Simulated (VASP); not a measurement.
# Ru in VASP: single point with PBE

Aim: the single point of Ru with PBE.

Program: VASP 6.6.1. These are calculated values, not measurements. Logs are shortened: lines on timing, memory, paths and dates and some standing lists are left out, and cuts for length are marked.

### Step 1. The cell of the first run

The cell holds a slab with vacuum, 4 atoms: a = 2.720 Å, b = 2.720 Å, c = 25.184 Å, α = 90.00°, β = 90.00°, γ = 120.00°.

### Step 2. Single point, PBE

INCAR reads:

```
PREC = Accurate
ENCUT = 400
EDIFF = 1E-6
ISMEAR = 1
SIGMA = 0.1
LREAL = F
LASPH = T
NELM = 120
ALGO = Normal
ISIF = 2
LWAVE = F
LCHARG = F
LDIPOL = T
IDIPOL = 3
DIPOL = 0.5 0.5 0.364
GGA = PE
NBANDS = 36
GGA_COMPAT = F
NELMDL = -8
```

KPOINTS reads:

```
regular mesh
0
Gamma
  15 15 1
```

POSCAR reads:

```
Ru
1.0
    2.7197522755      0.0000000000      0.0000000000
   -1.3598761377      2.3553745626      0.0000000000
    0.0000000000      0.0000000000     25.1844205154
Ru
4
Direct
    0.3333333333      0.6666666667      0.2382425276
    0.6666666667      0.3333333333      0.3206822095
    0.3333333333      0.6666666667      0.4057632916
    0.6666666667      0.3333333333      0.4906352909
```

Potentials or basis: VASP PAW PBE potentials, release 64 (Ru_pv).

On the command line:

```sh
> cat potpaw_PBE.64/Ru_pv/POTCAR > POTCAR
> mpirun -np 1 vasp_std > vasp.out
```

OUTCAR:

```text
PREC = Accurate
   ENCUT = 400
   EDIFF = 1E-6
   ISMEAR = 1
   LREAL = F
   LASPH = T
   NELM = 120
   ISIF = 2
   GGA = PE
   NELMDL = -8

 ion  position               nearest neighbor table
   1  0.333  0.667  0.238-   2 2.60   2 2.60   2 2.60
   2  0.667  0.333  0.321-   1 2.60   1 2.60   1 2.60   3 2.66   3 2.66   3 2.66
   3  0.333  0.667  0.406-   4 2.65   4 2.65   4 2.65   2 2.66   2 2.66   2 2.66
   4  0.667  0.333  0.491-   3 2.65   3 2.65   3 2.65

  LATTYP: Found a hexagonal cell.
 ALAT       =     2.7197522755
 C/A-ratio  =     9.2598214706

  Lattice vectors:

 A1 = (   2.7197522755,   0.0000000000,   0.0000000000)
 A2 = (  -1.3598761377,   2.3553745626,   0.0000000000)
 A3 = (   0.0000000000,   0.0000000000,  25.1844205154)

Analysis of symmetry for initial positions (statically):
=====================================================================
 Subroutine PRICEL returns:
 Original cell was already a primitive cell.

 Routine SETGRP: Setting up the symmetry group for a
 hexagonal supercell.

 Subroutine GETGRP returns: Found  6 space group operations
 (whereof  6 operations were pure point group operations)
 out of a pool of 24 trial point group operations.

The static configuration has the point symmetry C_3v.

Analysis of symmetry for dynamics (positions and initial velocities):
=====================================================================
 Subroutine PRICEL returns:
 Original cell was already a primitive cell.

 Routine SETGRP: Setting up the symmetry group for a
 hexagonal supercell.

 Subroutine GETGRP returns: Found  6 space group operations
 (whereof  6 operations were pure point group operations)
 out of a pool of 24 trial point group operations.

The dynamic configuration has the point symmetry C_3v.

 Subroutine INISYM returns: Found  6 space group operations
 (whereof  6 operations are pure point group operations),
 and found     1 'primitive' translations

----------------------------------------------------------------------------------------

                                     Primitive cell

  volume of cell :     161.3323

  direct lattice vectors                    reciprocal lattice vectors
     2.719752275  0.000000000  0.000000000     0.367680545  0.212280462  0.000000000
    -1.359876138  2.355374563  0.000000000     0.000000000  0.424560924  0.000000000
     0.000000000  0.000000000 25.184420515     0.000000000  0.000000000  0.039707088

  length of vectors
     2.719752275  2.719752275 25.184420515     0.424560924  0.424560924  0.039707088

  position of ions in fractional coordinates (direct lattice)
     0.333333333  0.666666667  0.238242528
     0.666666667  0.333333333  0.320682209
     0.333333333  0.666666667  0.405763292
     0.666666667  0.333333333  0.490635291

  ion indices of the primitive-cell ions
   primitive index   ion index
                 1           1
                 2           2
                 3           3
                 4           4

----------------------------------------------------------------------------------------

 KPOINTS: regular mesh

Automatic generation of k-mesh.
 Grid dimensions read from file:
 generate k-points for:   15   15    1

 Generating k-lattice:

  Cartesian coordinates                     Fractional coordinates (reciprocal lattice)
     0.024512036  0.014152031  0.000000000     0.066666667 -0.000000000  0.000000000
     0.000000000  0.028304062  0.000000000     0.000000000  0.066666667  0.000000000
     0.000000000  0.000000000  0.039707088     0.000000000  0.000000000  1.000000000

  Length of vectors
     0.028304062  0.028304062  0.039707088

  Shift w.r.t. Gamma in fractional coordinates (k-lattice)
     0.000000000  0.000000000  0.000000000

 Subroutine IBZKPT returns following result:
 ===========================================

 Found     27 irreducible k-points:

 Following reciprocal coordinates:
            Coordinates               Weight
  0.000000  0.000000  0.000000      1.000000
  0.066667  0.000000  0.000000      6.000000
  0.133333  0.000000  0.000000      6.000000
  0.200000 -0.000000  0.000000      6.000000
  0.266667  0.000000  0.000000      6.000000
  0.333333  0.000000  0.000000      6.000000
[... 16 lines left out ...]
  0.333333  0.200000  0.000000     12.000000
  0.400000  0.200000  0.000000      6.000000
 [... further k-points ...]
   k-points           NKPTS =     27   k-points in BZ     NKDIM =     27   number of bands    NBANDS=     36
   number of dos      NEDOS =    301   number of ions     NIONS =      4
   total plane-waves  NPLWV =  54432
   dimension x,y,z NGX =    18 NGY =   18 NGZ =  168
   dimension x,y,z NGXF=    36 NGYF=   36 NGZF=  336
   ions per type =               4
   NGX,Y,Z   is equivalent  to a cutoff of  11.00, 11.00, 11.09 a.u.
   NGXF,Y,Z  is equivalent  to a cutoff of  22.01, 22.01, 22.18 a.u.
 SYSTEM =  unknown system
   PREC   = accura    normal or accurate (medium, high low for compatibility)
   ISTART =      0    job   : 0-new  1-cont  2-samecut
   ICHARG =      2    charge: 1-file 2-atom 10-const
   ISPIN  =      1    spin polarized calculation?
   LNONCOLLINEAR =      F non collinear calculations
   LSORBIT =      F    spin-orbit coupling
   LASPH  =      T    aspherical Exc in radial PAW
   ENCUT  =  400.0 eV  29.40 Ry    5.42 a.u.   4.44  4.44 41.07*2*pi/ulx,y,z
   NELM   =    120;   NELMIN=  2; NELMDL= -8     # of ELM steps
   EDIFF  = 0.1E-05   stopping-criterion for ELM
   LREAL  =      F    real-space projection
   EDIFFG = 0.1E-04   stopping-criterion for IOM
   NSW    =      0    number of steps for IOM
   IBRION =     -1    ionic relax: 0-MD 1-quasi-New 2-CG
   NFREE  =      0    steps in history (QN), initial steepest desc. (CG)
   ISIF   =      2    stress and relaxation
   ISYM   =      2    0-nonsym 1-usesym 2-fastsym
   POTIM  = 0.5000    time-step for ionic-motion
   TEBEG  =    0.0;   TEEND  =   0.0 temperature during run
   PSTRESS=    0.0 pullay stress
   NELECT =      56.0000    total number of electrons
   NUPDOWN=      -1.0000    fix difference up-down
   EMIN   =  10.00;   EMAX   =-10.00  energy-range for DOS
   EFERMI =   0.00;   METHOD = LEGACY
   ISMEAR =     1;   SIGMA  =   0.10  broadening in eV -4-tet -1-fermi 0-gaus
   EFERMI_NEDOS =   21; number of points for ismear=-14 and -15
   IALGO  =     38    algorithm
   IMIX   =      4    mixing-type and parameters
     AMIX     =   0.40;   BMIX     =  1.00
     AMIX_MAG =   1.60;   BMIX_MAG =  1.00
  volume/ion in A,a.u.               =      40.33       272.18
  Fermi-wavevector in a.u.,A,eV,Ry     =   1.150528  2.174182 18.010222  1.323714
  Thomas-Fermi vector in A             =   2.287191
   LORBIT       =      0    0 simple, 1 ext, 2 COOP (PROOUT), +10 PAW based schemes
   GGA     = PE    functional components
   LHFCALC =     F    Hartree Fock is set to
   AEXX    =    0.0000 exact exchange contribution
   IVDW    =     0    specifies the selected vdW correction
   LEPSILON=     F    determine dielectric tensor
   LRPA    =     F    only Hartree local field effects (RPA)
 non-spin polarized calculation
 Methfessel and Paxton  Order N= 1 SIGMA  =   0.10
  energy-cutoff  :      400.00
  volume of cell :      161.33
 maximum number of plane-waves:      2993
 NGX is ok and might be reduce to    18

 dipolmoment           0.000000      0.000000     -0.001877 electrons x Angstroem

 number of electron      55.9999968 magnetization

 dipolmoment           0.000000      0.000000      0.001684 electrons x Angstroem

 Free energy of the ion-electron system (eV)
  ---------------------------------------------------
  ext. energy  EPLUGINS =         0.00000000
  ---------------------------------------------------
  free energy    TOTEN  =       -34.78322749 eV

  energy without entropy =      -34.77862200  energy(sigma->0) =      -34.78169233

 E-fermi :   1.0471     XC(G=0):  -5.6061

 val. band max:        1.0413988922   @ k =   0.4000   0.1333   0.0000
 cond. band min:       1.0483362573   @ k =   0.1333   0.1333   0.0000
 fundamental gap:      0.0069373651
 Fermi energy:         1.0470856978

 k-point     1 :       0.0000    0.0000    0.0000
  band No.  band energies     occupation
      1     -42.5590      2.00000
      2     -42.1170      2.00000
      3     -41.7887      2.00000
      4     -41.7887      2.00000
      5     -41.6871      2.00000
      6     -41.6871      2.00000
[... 28 lines left out ...]
     35       2.1985     -0.00000
     36       2.1985     -0.00000

 k-point     2 :       0.0667    0.0000    0.0000
  band No.  band energies     occupation
      1     -42.5480      2.00000
      2     -42.1195      2.00000
      3     -41.8143      2.00000
      4     -41.7977      2.00000
      5     -41.7332      2.00000
      6     -41.6935      2.00000
[... 28 lines left out ...]
     35       2.2420     -0.00000
     36       2.5069     -0.00000

 k-point     3 :       0.1333    0.0000    0.0000
  band No.  band energies     occupation
      1     -42.5170      2.00000
      2     -42.1352      2.00000
      3     -41.8829      2.00000
      4     -41.8287      2.00000
      5     -41.8228      2.00000
      6     -41.7118      2.00000
[... 28 lines left out ...]
     35       2.3442     -0.00000
     36       3.3235      0.00000
[... 742 lines left out ...]
 k-point    23 :       0.3333    0.2000    0.0000
  band No.  band energies     occupation
      1     -42.4744      2.00000
      2     -42.4225      2.00000
      3     -42.2196      2.00000
      4     -42.1195      2.00000
      5     -42.0363      2.00000
      6     -42.0040      2.00000
[... 28 lines left out ...]
     35       6.9297      0.00000
     36       8.1669      0.00000

 k-point    24 :       0.4000    0.2000    0.0000
  band No.  band energies     occupation
      1     -42.4895      2.00000
      2     -42.4294      2.00000
      3     -42.2120      2.00000
      4     -42.1436      2.00000
      5     -42.0415      2.00000
      6     -42.0172      2.00000
[... 28 lines left out ...]
     35       7.6153      0.00000
     36       7.7088      0.00000

 [... further k-points ...]

------------------------ aborting loop because EDIFF is reached ----------------------------------------

 vacuum level on the upper side and lower side of the slab       (xc-potential included)        -0.274        -0.320

  FORCE on cell =-STRESS in cart. coord.  units (eV):
  Direction    XX          YY          ZZ          XY          YZ          ZX
  --------------------------------------------------------------------------------------
  -------------------------------------------------------------------------------------
  Total       -3.5031135     -3.5031135     -1.3657066     -0.0000000     -0.0000000     -0.0000000
  in kB      -34.7891250    -34.7891250    -13.5627168     -0.0000000     -0.0000000     -0.0000000
  external PRESSURE =     -27.7136556 kB  Pullay stress =       0.0000000 kB

 VOLUME and BASIS-vectors are now :
 -----------------------------------------------------------------------------
  energy-cutoff  :      400.00
  volume of cell :      161.33
      direct lattice vectors                 reciprocal lattice vectors
     2.719752275  0.000000000  0.000000000     0.367680545  0.212280462  0.000000000
    -1.359876138  2.355374563  0.000000000     0.000000000  0.424560924  0.000000000
     0.000000000  0.000000000 25.184420515     0.000000000  0.000000000  0.039707088

 POSITION                                       TOTAL-FORCE (eV/Angst)
 -----------------------------------------------------------------------------------
     -0.00000      1.57025      6.00000         0.000000     -0.000000     -0.012973
      1.35988      0.78512      8.07620         0.000000     -0.000000     -0.017970
     -0.00000      1.57025     10.21891        -0.000000      0.000000      0.540526
      1.35988      0.78512     12.35637        -0.000000     -0.000000     -0.509583
 -----------------------------------------------------------------------------------
    total drift:                                0.000000     -0.000000     -0.000074

  FREE ENERGIE OF THE ION-ELECTRON SYSTEM (eV)
  ---------------------------------------------------
  free  energy   TOTEN  =       -34.7832274860 eV

  energy  without entropy=      -34.7786220032  energy(sigma->0) =      -34.78169233

 vacuum level on the upper side and lower side of the slab         5.840         5.792
```

Wall time 4.3 min (1 thread of Intel Xeon 8481C, shared host); peak memory 0.25 GiB.

What came out:

```
Free energy            : -34.7832 eV
Largest force          : 0.541 eV/Å
Band gap on the k mesh : zero (bands 28 and 29 overlap by 2.28 eV)
```

Forces in eV/Å, atoms in the order of the input:
```
Ru   0.000  0.000 -0.013
Ru   0.000  0.000 -0.018
Ru   0.000  0.000  0.541
Ru   0.000  0.000 -0.510
```
